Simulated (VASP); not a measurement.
# CoSi2 (fluorite type) (Fm-3m) in VASP: notebook, part 2 of 2

VASP 6.6.1.

## 3. Single point, PBE (12.06 Å³/atom)

This run uses another cell than the first one, of 12.06 Å³/atom.

Input file INCAR:

```
ALGO = Normal
EDIFF = 1E-6
ENCUT = 600
GGA = PE
GGA_COMPAT = F
ISIF = 2
ISMEAR = -1
LASPH = T
LCHARG = T
LELF = T
LREAL = F
LVHAR = T
LWAVE = F
NBANDS = 16
NELM = 120
PREC = Accurate
SIGMA = 0.1
```

Input file KPOINTS:

```
k-points
0
Gamma
  11 11 11
```

Input file POSCAR:

```
CoSi2
1.0
    0.0000000000      2.6252406358      2.6252406358
    2.6252406358      0.0000000000      2.6252406358
    2.6252406358      2.6252406358      0.0000000000
Co Si
1 2
Direct
    0.0000000000      0.0000000000      0.0000000000
    0.2500000000      0.2500000000      0.2500000000
    0.7500000000      0.7500000000      0.7500000000
```

Potentials or basis: VASP PAW PBE potentials, release 64 (Co, Si).

Run with:

```sh
$ cat potpaw_PBE.64/Co/POTCAR potpaw_PBE.64/Si/POTCAR > POTCAR
$ mpirun -np 1 vasp_std > vasp.out
```

OUTCAR:

```text
EDIFF = 1E-6
   ENCUT = 600
   GGA = PE
   ISIF = 2
   ISMEAR = -1
   LASPH = T
   LREAL = F
   NELM = 120
   PREC = Accurate

 ion  position               nearest neighbor table
   1  0.000  0.000  0.000-   3 2.27   3 2.27   3 2.27   2 2.27   3 2.27   2 2.27   2 2.27   2 2.27

   2  0.250  0.250  0.250-   1 2.27   1 2.27   1 2.27   1 2.27   3 2.63   3 2.63   3 2.63   3 2.63
                             3 2.63   3 2.63
   3  0.750  0.750  0.750-   1 2.27   1 2.27   1 2.27   1 2.27   2 2.63   2 2.63   2 2.63   2 2.63
                             2 2.63   2 2.63

  LATTYP: Found a face centered cubic cell.
 ALAT       =     5.2504812716

  Lattice vectors:

 A1 = (   0.0000000000,   2.6252406358,   2.6252406358)
 A2 = (   2.6252406358,   0.0000000000,   2.6252406358)
 A3 = (   2.6252406358,   2.6252406358,   0.0000000000)

Analysis of symmetry for initial positions (statically):
=====================================================================
 Subroutine PRICEL returns:
 Original cell was already a primitive cell.

 Routine SETGRP: Setting up the symmetry group for a
 face centered cubic supercell.

 Subroutine GETGRP returns: Found 48 space group operations
 (whereof 48 operations were pure point group operations)
 out of a pool of 48 trial point group operations.

The static configuration has the point symmetry O_h .

Analysis of symmetry for dynamics (positions and initial velocities):
=====================================================================
 Subroutine PRICEL returns:
 Original cell was already a primitive cell.

 Routine SETGRP: Setting up the symmetry group for a
 face centered cubic supercell.

 Subroutine GETGRP returns: Found 48 space group operations
 (whereof 48 operations were pure point group operations)
 out of a pool of 48 trial point group operations.

The dynamic configuration has the point symmetry O_h .

 Subroutine INISYM returns: Found 48 space group operations
 (whereof 48 operations are pure point group operations),
 and found     1 'primitive' translations

----------------------------------------------------------------------------------------

                                     Primitive cell

  volume of cell :      36.1857

  direct lattice vectors                    reciprocal lattice vectors
     0.000000000  2.625240636  2.625240636    -0.190458731  0.190458731  0.190458731
     2.625240636  0.000000000  2.625240636     0.190458731 -0.190458731  0.190458731
     2.625240636  2.625240636  0.000000000     0.190458731  0.190458731 -0.190458731

  length of vectors
     3.712650912  3.712650912  3.712650912     0.329884199  0.329884199  0.329884199

  position of ions in fractional coordinates (direct lattice)
     0.000000000  0.000000000  0.000000000
     0.250000000  0.250000000  0.250000000
     0.750000000  0.750000000  0.750000000

  ion indices of the primitive-cell ions
   primitive index   ion index
                 1           1
                 2           2
                 3           3

----------------------------------------------------------------------------------------

 KPOINTS: k-points

Automatic generation of k-mesh.
 Grid dimensions read from file:
 generate k-points for:   11   11   11

 Generating k-lattice:

  Cartesian coordinates                     Fractional coordinates (reciprocal lattice)
    -0.017314430  0.017314430  0.017314430     0.090909091  0.000000000  0.000000000
     0.017314430 -0.017314430  0.017314430     0.000000000  0.090909091  0.000000000
     0.017314430  0.017314430 -0.017314430     0.000000000  0.000000000  0.090909091

  Length of vectors
     0.029989473  0.029989473  0.029989473

  Shift w.r.t. Gamma in fractional coordinates (k-lattice)
     0.000000000  0.000000000  0.000000000

 Subroutine IBZKPT returns following result:
 ===========================================

 Found     56 irreducible k-points:

 Following reciprocal coordinates:
            Coordinates               Weight
  0.000000  0.000000  0.000000      1.000000
  0.090909  0.000000  0.000000      8.000000
  0.181818  0.000000  0.000000      8.000000
  0.272727  0.000000  0.000000      8.000000
  0.363636  0.000000  0.000000      8.000000
  0.454545  0.000000  0.000000      8.000000
[... 16 lines left out ...]
 -0.272727  0.181818  0.000000     24.000000
 -0.181818  0.181818  0.000000     12.000000
 [... further k-points ...]
   k-points           NKPTS =     56   k-points in BZ     NKDIM =     56   number of bands    NBANDS=     16
   number of dos      NEDOS =    301   number of ions     NIONS =      3
   total plane-waves  NPLWV =  27000
   dimension x,y,z NGX =    30 NGY =   30 NGZ =   30
   dimension x,y,z NGXF=    60 NGYF=   60 NGZF=   60
   ions per type =               1   2
   NGX,Y,Z   is equivalent  to a cutoff of  13.43, 13.43, 13.43 a.u.
   NGXF,Y,Z  is equivalent  to a cutoff of  26.87, 26.87, 26.87 a.u.
 SYSTEM =  unknown system
   PREC   = accura    normal or accurate (medium, high low for compatibility)
   ISTART =      0    job   : 0-new  1-cont  2-samecut
   ICHARG =      2    charge: 1-file 2-atom 10-const
   ISPIN  =      1    spin polarized calculation?
   LNONCOLLINEAR =      F non collinear calculations
   LSORBIT =      F    spin-orbit coupling
   LASPH  =      T    aspherical Exc in radial PAW
   ENCUT  =  600.0 eV  44.10 Ry    6.64 a.u.   7.42  7.42  7.42*2*pi/ulx,y,z
   NELM   =    120;   NELMIN=  2; NELMDL= -5     # of ELM steps
   EDIFF  = 0.1E-05   stopping-criterion for ELM
   LREAL  =      F    real-space projection
   EDIFFG = 0.1E-04   stopping-criterion for IOM
   NSW    =      0    number of steps for IOM
   IBRION =     -1    ionic relax: 0-MD 1-quasi-New 2-CG
   NFREE  =      0    steps in history (QN), initial steepest desc. (CG)
   ISIF   =      2    stress and relaxation
   ISYM   =      2    0-nonsym 1-usesym 2-fastsym
   POTIM  = 0.5000    time-step for ionic-motion
   TEBEG  =    0.0;   TEEND  =   0.0 temperature during run
   PSTRESS=    0.0 pullay stress
   NELECT =      17.0000    total number of electrons
   NUPDOWN=      -1.0000    fix difference up-down
   EMIN   =  10.00;   EMAX   =-10.00  energy-range for DOS
   EFERMI =   0.00;   METHOD = LEGACY
   ISMEAR =    -1;   SIGMA  =   0.10  broadening in eV -4-tet -1-fermi 0-gaus
   EFERMI_NEDOS =   21; number of points for ismear=-14 and -15
   IALGO  =     38    algorithm
   IMIX   =      4    mixing-type and parameters
     AMIX     =   0.40;   BMIX     =  1.00
     AMIX_MAG =   1.60;   BMIX_MAG =  1.00
  volume/ion in A,a.u.               =      12.06        81.40
  Fermi-wavevector in a.u.,A,eV,Ry     =   1.272659  2.404977 22.036822  1.619661
  Thomas-Fermi vector in A             =   2.405525
   LORBIT       =      0    0 simple, 1 ext, 2 COOP (PROOUT), +10 PAW based schemes
   GGA     = PE    functional components
   LHFCALC =     F    Hartree Fock is set to
   AEXX    =    0.0000 exact exchange contribution
   IVDW    =     0    specifies the selected vdW correction
   LEPSILON=     F    determine dielectric tensor
   LRPA    =     F    only Hartree local field effects (RPA)
 non-spin polarized calculation
  energy-cutoff  :      600.00
  volume of cell :       36.19
 maximum number of plane-waves:      1243
 NGX is ok and might be reduce to    30

 number of electron      16.9999995 magnetization

 Free energy of the ion-electron system (eV)
  ---------------------------------------------------
  ext. energy  EPLUGINS =         0.00000000
  ---------------------------------------------------
  free energy    TOTEN  =       -19.22769876 eV

  energy without entropy =      -19.19612425  energy(sigma->0) =      -19.21191150

 E-fermi :  10.9220     XC(G=0): -12.0236

 val. band max:       10.8932281570   @ k =   0.1818   0.0000   0.0000
 cond. band min:      10.9477074094   @ k =   0.3636   0.1818   0.0000
 fundamental gap:      0.0544792524
 Fermi energy:        10.9220398756

 k-point     1 :       0.0000    0.0000    0.0000
  band No.  band energies     occupation
      1      -2.6772      2.00000
      2       6.5647      2.00000
      3       6.5647      2.00000
      4       6.5647      2.00000
      5       8.8038      2.00000
      6       8.8038      2.00000
[... 433 lines left out ...]
      3       6.2044      2.00000
      4       7.2319      2.00000
      5       8.1586      2.00000
      6       8.9521      2.00000
[... 8 lines left out ...]
     15      18.3727      0.00000
     16      21.0804      0.00000

 [... further k-points ...]

------------------------ aborting loop because EDIFF is reached ----------------------------------------

  FORCE on cell =-STRESS in cart. coord.  units (eV):
  Direction    XX          YY          ZZ          XY          YZ          ZX
  --------------------------------------------------------------------------------------
  -------------------------------------------------------------------------------------
  Total        2.8430005      2.8430005      2.8430005     -0.0000000      0.0000000     -0.0000000
  in kB      125.8780985    125.8780985    125.8780985     -0.0000000      0.0000000     -0.0000000
  external PRESSURE =     125.8780985 kB  Pullay stress =       0.0000000 kB

 VOLUME and BASIS-vectors are now :
 -----------------------------------------------------------------------------
  energy-cutoff  :      600.00
  volume of cell :       36.19
      direct lattice vectors                 reciprocal lattice vectors
     0.000000000  2.625240636  2.625240636    -0.190458731  0.190458731  0.190458731
     2.625240636  0.000000000  2.625240636     0.190458731 -0.190458731  0.190458731
     2.625240636  2.625240636  0.000000000     0.190458731  0.190458731 -0.190458731

 POSITION                                       TOTAL-FORCE (eV/Angst)
 -----------------------------------------------------------------------------------
      0.00000      0.00000      0.00000         0.000000     -0.000000     -0.000000
      1.31262      1.31262      1.31262        -0.000000      0.000000     -0.000000
      3.93786      3.93786      3.93786         0.000000     -0.000000      0.000000
 -----------------------------------------------------------------------------------
    total drift:                                0.000000     -0.000000     -0.000000

  FREE ENERGIE OF THE ION-ELECTRON SYSTEM (eV)
  ---------------------------------------------------
  free  energy   TOTEN  =       -19.2276987601 eV

  energy  without entropy=      -19.1961242475  energy(sigma->0) =      -19.21191150
```

OSZICAR:

```text
N       E                     dE             d eps       ncg     rms          rms(c)
DAV:   1     0.668966715402E+02    0.66897E+02   -0.75230E+03  1792   0.116E+03
DAV:   2    -0.169696288848E+02   -0.83866E+02   -0.75375E+02  1968   0.220E+02
DAV:   3    -0.205738678652E+02   -0.36042E+01   -0.35359E+01  2400   0.496E+01
DAV:   4    -0.206360561440E+02   -0.62188E-01   -0.62159E-01  2088   0.609E+00
DAV:   5    -0.206380397466E+02   -0.19836E-02   -0.19835E-02  2440   0.113E+00    0.151E+01
DAV:   6    -0.236573558536E+02   -0.30193E+01   -0.22542E+01  1952   0.101E+02    0.162E+01
DAV:   7    -0.192715669683E+02    0.43858E+01   -0.10263E+01  2248   0.792E+01    0.368E+00
DAV:   8    -0.192563240804E+02    0.15243E-01   -0.62119E-01  1936   0.471E+00    0.181E+00
DAV:   9    -0.192275328919E+02    0.28791E-01   -0.71845E-02  2248   0.532E+00    0.478E-01
DAV:  10    -0.192279017708E+02   -0.36888E-03   -0.62977E-03  2512   0.121E+00    0.144E-01
DAV:  11    -0.192276777135E+02    0.22406E-03   -0.78767E-04  2320   0.544E-01    0.259E-02
DAV:  12    -0.192276990074E+02   -0.21294E-04   -0.64874E-05  2024   0.560E-02    0.132E-02
DAV:  13    -0.192276987601E+02    0.24729E-06   -0.42638E-06  2304   0.279E-02
   1 F= -.19227699E+02 E0= -.19211912E+02  d E =-.315745E-01
```

stdout:

```text
POSCAR found type information on POSCAR CoSi
 POSCAR found :  2 types and       3 ions
 scaLAPACK will be used
 LDA part: xc-table for (Slater+PW92), standard interpolation
 POSCAR, INCAR and KPOINTS ok, starting setup
 FFT: planning ... GRIDC
 FFT: planning ... GRID_SOFT
 FFT: planning ... GRID
 WAVECAR not read
 entering main loop
```

It used 48 s of CPU time on 1 thread of Intel Xeon 8481C (shared host).

Results:

| Item | Value |
| --- | --- |
| Free energy | -19.2277 eV |
| Pressure | 12.6 GPa |
| Band gap on the k mesh | zero (an odd number of electrons rules out a gap without spin polarisation) |

Levels at points of the mesh, in eV from the Fermi level:
```
           k point  band 7  band 8  band 9  band 10  band 11  band 12
(0.00, 0.00, 0.00)    1.36    3.46    3.46     3.46     3.65     3.65
```

Caveat: the cell stands under pressure; an odd number of electrons without spin polarisation forces a metal; a magnetic or distorted state may lie lower. Spin polarisation is off, so any magnetic state and its effect on volume and gap are missing.

The gap in the log of VASP goes by the Fermi energy; the results here count the filled bands.